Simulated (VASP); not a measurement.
# LuCrB2O6 (R-3) in VASP: single point with PBE

Aim: the single point of LuCrB2O6 with PBE.

Program: VASP 6.6.1. These are calculated values, not measurements. Logs are shortened: lines on timing, memory, paths and dates and some standing lists are left out, and cuts for length are marked.

**1. The cell of the first run**

It takes space group R-3 (No. 148, trigonal). The conventional cell has a = 4.773 Å, b = 4.773 Å, c = 15.458 Å, α = 90.00°, β = 90.00°, γ = 120.00°. Within 3.3 Å of Lu (site symmetry -3) lie 12 O at 2.26 to 3.30 Å and 6 B at 3.10 Å. Cr (site symmetry -3) has 6 O at 2.02 Å within 2.7 Å. Within 1.9 Å of B (site symmetry 3) lie 3 O at 1.39 Å. Within 1.9 Å of O (site symmetry 1) lie 1 B at 1.39 Å.

**2. Single point, PBE**

Contents of INCAR:

```
SYSTEM = LuCrB2O6
PREC = Accurate ; ENCUT = 520
EDIFF = 1E-6 ; ISMEAR = 0
SIGMA = 0.05 ; LREAL = .FALSE.
LASPH = .TRUE. ; NELM = 60
ALGO = Normal ; ISIF = 2
LWAVE = .FALSE. ; LCHARG = .FALSE.
GGA = PE ; NBANDS = 50
```

Contents of KPOINTS:

```
Automatic mesh
0
G
  6 6 6
  0 0 0
```

Contents of POSCAR:

```
LuCrB2O6
1.0
    2.3866734782      1.3779465734      5.1526325264
   -2.3866734782      1.3779465734      5.1526325264
    0.0000000000     -2.7558931519      5.1526325251
Lu Cr B O
1 1 2 6
Direct
    0.5000000000      0.5000000000      0.5000000000
    1.0000000000      0.0000000000      0.0000000000
    0.7408351145      0.7408351145      0.7408351145
    0.2591648855      0.2591648855      0.2591648855
    0.7687576723      0.0207476711      0.4420673076
    0.0207476711      0.4420673076      0.7687576723
    0.4420673076      0.7687576723      0.0207476711
    0.9792523289      0.5579326924      0.2312423277
    0.5579326924      0.2312423277      0.9792523289
    0.2312423277      0.9792523289      0.5579326924
```

Potentials or basis: VASP PAW PBE potentials, release 64 (Lu, Cr_pv, B, O).

Launch:

```sh
$ cat potpaw_PBE.64/Lu/POTCAR potpaw_PBE.64/Cr_pv/POTCAR potpaw_PBE.64/B/POTCAR potpaw_PBE.64/O/POTCAR > POTCAR
$ mpirun -np 1 vasp_std > vasp.out
```

OUTCAR:

```text
SYSTEM = LuCrB2O6
   PREC = Accurate
   ENCUT = 520
   EDIFF = 1E-6
   ISMEAR = 0
   LREAL = .FALSE.
   LASPH = .TRUE.
   NELM = 60
   ISIF = 2
   GGA = PE

 ion  position               nearest neighbor table
   1  0.500  0.500  0.500-   6 2.26   8 2.26   5 2.26  10 2.26   9 2.26   7 2.26
   2  0.000  0.000  0.000-   6 2.02   8 2.02   7 2.02   9 2.02   5 2.02  10 2.02
   3  0.741  0.741  0.741-   5 1.39   7 1.39   6 1.39
   4  0.259  0.259  0.259-  10 1.39   9 1.39   8 1.39
   5  0.769  0.021  0.442-   3 1.39   2 2.02   1 2.26
   6  0.021  0.442  0.769-   3 1.39   2 2.02   1 2.26
   7  0.442  0.769  0.021-   3 1.39   2 2.02   1 2.26
   8  0.979  0.558  0.231-   4 1.39   2 2.02   1 2.26
   9  0.558  0.231  0.979-   4 1.39   2 2.02   1 2.26
  10  0.231  0.979  0.558-   4 1.39   2 2.02   1 2.26

  LATTYP: Found a trigonal (rhomboedric) cell.
 ALAT       =     5.8433354347
 COS(alpha) =     0.6663475066

  Lattice vectors:

 A1 = (   2.3866734782,   1.3779465734,   5.1526325264)
 A2 = (  -2.3866734782,   1.3779465734,   5.1526325264)
 A3 = (   0.0000000000,  -2.7558931519,   5.1526325251)

Analysis of symmetry for initial positions (statically):
=====================================================================
 Subroutine PRICEL returns:
 Original cell was already a primitive cell.

 Routine SETGRP: Setting up the symmetry group for a
 trigonal (rhombohedral) supercell.

 Subroutine GETGRP returns: Found  6 space group operations
 (whereof  6 operations were pure point group operations)
 out of a pool of 12 trial point group operations.

The static configuration has the point symmetry S_6 .

Analysis of symmetry for dynamics (positions and initial velocities):
=====================================================================
 Subroutine PRICEL returns:
 Original cell was already a primitive cell.

 Routine SETGRP: Setting up the symmetry group for a
 trigonal (rhombohedral) supercell.

 Subroutine GETGRP returns: Found  6 space group operations
 (whereof  6 operations were pure point group operations)
 out of a pool of 12 trial point group operations.

The dynamic configuration has the point symmetry S_6 .

 Subroutine INISYM returns: Found  6 space group operations
 (whereof  6 operations are pure point group operations),
 and found     1 'primitive' translations

----------------------------------------------------------------------------------------

                                     Primitive cell

  volume of cell :     101.6730

  direct lattice vectors                    reciprocal lattice vectors
     2.386673478  1.377946573  5.152632526     0.209496609  0.120952923  0.064691851
    -2.386673478  1.377946573  5.152632526    -0.209496609  0.120952923  0.064691851
     0.000000000 -2.755893152  5.152632525     0.000000000 -0.241905847  0.064691850

  length of vectors
     5.843335435  5.843335435  5.843335435     0.250406618  0.250406618  0.250406618

  position of ions in fractional coordinates (direct lattice)
     0.500000000  0.500000000  0.500000000
     0.000000000  0.000000000  0.000000000
     0.740835115  0.740835115  0.740835115
     0.259164885  0.259164885  0.259164885
     0.768757672  0.020747671  0.442067308
     0.020747671  0.442067308  0.768757672
     0.442067308  0.768757672  0.020747671
     0.979252329  0.557932692  0.231242328
     0.557932692  0.231242328  0.979252329
     0.231242328  0.979252329  0.557932692

  ion indices of the primitive-cell ions
   primitive index   ion index
                 1           1
                 2           2
                 3           3
                 4           4
                 5           5
                 6           6
                 7           7
                 8           8
                 9           9
                10          10

----------------------------------------------------------------------------------------

 KPOINTS: Automatic mesh

Automatic generation of k-mesh.
 Grid dimensions read from file:
 generate k-points for:    6    6    6

 Generating k-lattice:

  Cartesian coordinates                     Fractional coordinates (reciprocal lattice)
     0.034916101  0.020158821  0.010781975     0.166666667  0.000000000 -0.000000000
    -0.034916101  0.020158821  0.010781975     0.000000000  0.166666667 -0.000000000
     0.000000000 -0.040317641  0.010781975    -0.000000000 -0.000000000  0.166666667

  Length of vectors
     0.041734436  0.041734436  0.041734436

  Shift w.r.t. Gamma in fractional coordinates (k-lattice)
     0.000000000  0.000000000  0.000000000

 Subroutine IBZKPT returns following result:
 ===========================================

 Found     40 irreducible k-points:

 Following reciprocal coordinates:
            Coordinates               Weight
  0.000000  0.000000  0.000000      1.000000
  0.166667 -0.000000  0.000000      6.000000
  0.333333  0.000000  0.000000      6.000000
  0.500000 -0.000000 -0.000000      3.000000
  0.166667  0.166667  0.000000      6.000000
  0.333333  0.166667  0.000000      6.000000
[... 16 lines left out ...]
  0.333333  0.333333  0.166667      6.000000
  0.500000  0.333333  0.166667      6.000000
 [... further k-points ...]
   k-points           NKPTS =     40   k-points in BZ     NKDIM =     40   number of bands    NBANDS=     50
   number of dos      NEDOS =    301   number of ions     NIONS =     10
   total plane-waves  NPLWV = 110592
   dimension x,y,z NGX =    48 NGY =   48 NGZ =   48
   dimension x,y,z NGXF=    96 NGYF=   96 NGZF=   96
   ions per type =               1   1   2   6
   NGX,Y,Z   is equivalent  to a cutoff of  13.66, 13.66, 13.66 a.u.
   NGXF,Y,Z  is equivalent  to a cutoff of  27.31, 27.31, 27.31 a.u.
 SYSTEM =  LuCrB2O6
   PREC   = accura    normal or accurate (medium, high low for compatibility)
   ISTART =      0    job   : 0-new  1-cont  2-samecut
   ICHARG =      2    charge: 1-file 2-atom 10-const
   ISPIN  =      1    spin polarized calculation?
   LNONCOLLINEAR =      F non collinear calculations
   LSORBIT =      F    spin-orbit coupling
   LASPH  =      T    aspherical Exc in radial PAW
   ENCUT  =  520.0 eV  38.22 Ry    6.18 a.u.  10.86 10.86 10.86*2*pi/ulx,y,z
   NELM   =     60;   NELMIN=  2; NELMDL= -5     # of ELM steps
   EDIFF  = 0.1E-05   stopping-criterion for ELM
   LREAL  =      F    real-space projection
   EDIFFG = 0.1E-04   stopping-criterion for IOM
   NSW    =      0    number of steps for IOM
   IBRION =     -1    ionic relax: 0-MD 1-quasi-New 2-CG
   NFREE  =      0    steps in history (QN), initial steepest desc. (CG)
   ISIF   =      2    stress and relaxation
   ISYM   =      2    0-nonsym 1-usesym 2-fastsym
   POTIM  = 0.5000    time-step for ionic-motion
   TEBEG  =    0.0;   TEEND  =   0.0 temperature during run
   PSTRESS=    0.0 pullay stress
   NELECT =      79.0000    total number of electrons
   NUPDOWN=      -1.0000    fix difference up-down
   EMIN   =  10.00;   EMAX   =-10.00  energy-range for DOS
   EFERMI =   0.00;   METHOD = LEGACY
   ISMEAR =     0;   SIGMA  =   0.05  broadening in eV -4-tet -1-fermi 0-gaus
   EFERMI_NEDOS =   21; number of points for ismear=-14 and -15
   IALGO  =     38    algorithm
   IMIX   =      4    mixing-type and parameters
     AMIX     =   0.40;   BMIX     =  1.00
     AMIX_MAG =   1.60;   BMIX_MAG =  1.00
  volume/ion in A,a.u.               =      10.17        68.61
  Fermi-wavevector in a.u.,A,eV,Ry     =   1.505042  2.844117 30.819252  2.265151
  Thomas-Fermi vector in A             =   2.615942
   LORBIT       =      0    0 simple, 1 ext, 2 COOP (PROOUT), +10 PAW based schemes
   GGA     = PE    functional components
   LHFCALC =     F    Hartree Fock is set to
   AEXX    =    0.0000 exact exchange contribution
   IVDW    =     0    specifies the selected vdW correction
   LEPSILON=     F    determine dielectric tensor
   LRPA    =     F    only Hartree local field effects (RPA)
 non-spin polarized calculation
 Gauss-broadening in eV      SIGMA  =   0.05
  energy-cutoff  :      520.00
  volume of cell :      101.67
 maximum number of plane-waves:      2780
 NGX is ok and might be reduce to    48
   NGX = 21   NGY = 21   NGZ = 21

 number of electron      78.9999998 magnetization

 Free energy of the ion-electron system (eV)
  ---------------------------------------------------
  ext. energy  EPLUGINS =         0.00000000
  ---------------------------------------------------
  free energy    TOTEN  =       -81.27797945 eV

  energy without entropy =      -81.23901837  energy(sigma->0) =      -81.25849891

 E-fermi :   4.8018     XC(G=0): -11.1917

 val. band max:        4.7989953562   @ k =   0.5000  -0.1667  -0.3333
 cond. band min:       4.8018786270   @ k =   0.5000   0.5000   0.0000
 fundamental gap:      0.0028832708
 Fermi energy:         4.8017909599

 k-point     1 :       0.0000    0.0000    0.0000
  band No.  band energies     occupation
      1     -51.4056      2.00000
      2     -39.1244      2.00000
      3     -38.9300      2.00000
      4     -38.9300      2.00000
      5     -22.2624      2.00000
      6     -22.2624      2.00000
[... 42 lines left out ...]
     49      10.8311      0.00000
     50      11.2645      0.00000

 k-point     2 :       0.1667   -0.0000    0.0000
  band No.  band energies     occupation
      1     -51.4055      2.00000
      2     -39.1244      2.00000
      3     -38.9301      2.00000
      4     -38.9301      2.00000
      5     -22.2745      2.00000
      6     -22.2654      2.00000
[... 42 lines left out ...]
     49      10.6688      0.00000
     50      11.2630      0.00000

 k-point     3 :       0.3333    0.0000    0.0000
  band No.  band energies     occupation
      1     -51.4054      2.00000
      2     -39.1244      2.00000
      3     -38.9305      2.00000
      4     -38.9301      2.00000
      5     -22.2982      2.00000
      6     -22.2711      2.00000
[... 1102 lines left out ...]
     49      10.3855      0.00000
     50      11.2670      0.00000

 k-point    24 :       0.5000    0.3333    0.1667
  band No.  band energies     occupation
      1     -51.4054      2.00000
      2     -39.1244      2.00000
      3     -38.9304      2.00000
      4     -38.9301      2.00000
      5     -22.2895      2.00000
      6     -22.2727      2.00000
[... 42 lines left out ...]
     49      10.6551      0.00000
     50      11.4256      0.00000

 [... further k-points ...]

------------------------ aborting loop because EDIFF is reached ----------------------------------------

  FORCE on cell =-STRESS in cart. coord.  units (eV):
  Direction    XX          YY          ZZ          XY          YZ          ZX
  --------------------------------------------------------------------------------------
  -------------------------------------------------------------------------------------
  Total       -0.0298878     -0.0298878     -1.0361597     -0.0000001      0.0000000      0.0000000
  in kB       -0.4709765     -0.4709765    -16.3279428     -0.0000016      0.0000000      0.0000000
  external PRESSURE =      -5.7566319 kB  Pullay stress =       0.0000000 kB

 VOLUME and BASIS-vectors are now :
 -----------------------------------------------------------------------------
  energy-cutoff  :      520.00
  volume of cell :      101.67
      direct lattice vectors                 reciprocal lattice vectors
     2.386673478  1.377946573  5.152632526     0.209496609  0.120952923  0.064691851
    -2.386673478  1.377946573  5.152632526    -0.209496609  0.120952923  0.064691851
     0.000000000 -2.755893152  5.152632525     0.000000000 -0.241905847  0.064691850

 POSITION                                       TOTAL-FORCE (eV/Angst)
 -----------------------------------------------------------------------------------
      0.00000     -0.00000      7.72895         0.000000      0.000000     -0.000000
      0.00000      0.00000      0.00000         0.000000      0.000000     -0.000000
      0.00000     -0.00000     11.45175         0.000000     -0.000000      0.027072
      0.00000     -0.00000      4.00614         0.000000      0.000000     -0.027072
      1.78526     -0.13039      6.34584         0.019177      0.192514     -0.153659
     -1.00555     -1.48088      6.34584         0.157134     -0.112865     -0.153659
     -0.77970      1.61127      6.34584        -0.176311     -0.079650     -0.153659
      1.00555      1.48088      9.11206        -0.157134      0.112865      0.153659
      0.77970     -1.61127      9.11206         0.176311      0.079650      0.153659
     -1.78526      0.13039      9.11206        -0.019177     -0.192514      0.153659
 -----------------------------------------------------------------------------------
    total drift:                                0.000000     -0.000000     -0.000000

  FREE ENERGIE OF THE ION-ELECTRON SYSTEM (eV)
  ---------------------------------------------------
  free  energy   TOTEN  =       -81.2779794466 eV

  energy  without entropy=      -81.2390183736  energy(sigma->0) =      -81.25849891
```

Run time: 7 min. Hardware: 1 thread of Intel Xeon Platinum 8488C (Sapphire Rapids), shared host; peak memory 0.45 GiB.

Results:

```
Free energy            : -81.2780 eV
Pressure               : -0.6 GPa
Largest force          : 0.247 eV/Å
Band gap on the k mesh : zero (an odd number of electrons rules out a gap without spin polarisation)
```

Forces in eV/Å, atoms in the order of the input:
```
Lu   0.000  0.000  0.000
Cr   0.000  0.000  0.000
B    0.000  0.000  0.027
B    0.000  0.000 -0.027
O    0.019  0.193 -0.154
O    0.157 -0.113 -0.154
O   -0.176 -0.080 -0.154
O   -0.157  0.113  0.154
O    0.176  0.080  0.154
O   -0.019 -0.193  0.154
```

Stress tensor (GPa, compression positive):
```
-0.05  0.00  0.00
 0.00 -0.05  0.00
 0.00  0.00 -1.63
```

Caveat: spin-orbit coupling is left out, which moves the levels of the heavy elements; an odd number of electrons without spin polarisation forces a metal; a magnetic or distorted state may lie lower; the run has no spin polarisation; semilocal functionals often make such compounds metallic where correlation or magnetic order opens a gap, which also shifts bond lengths. Spin polarisation is off, so any magnetic state and its effect on volume and gap are missing.
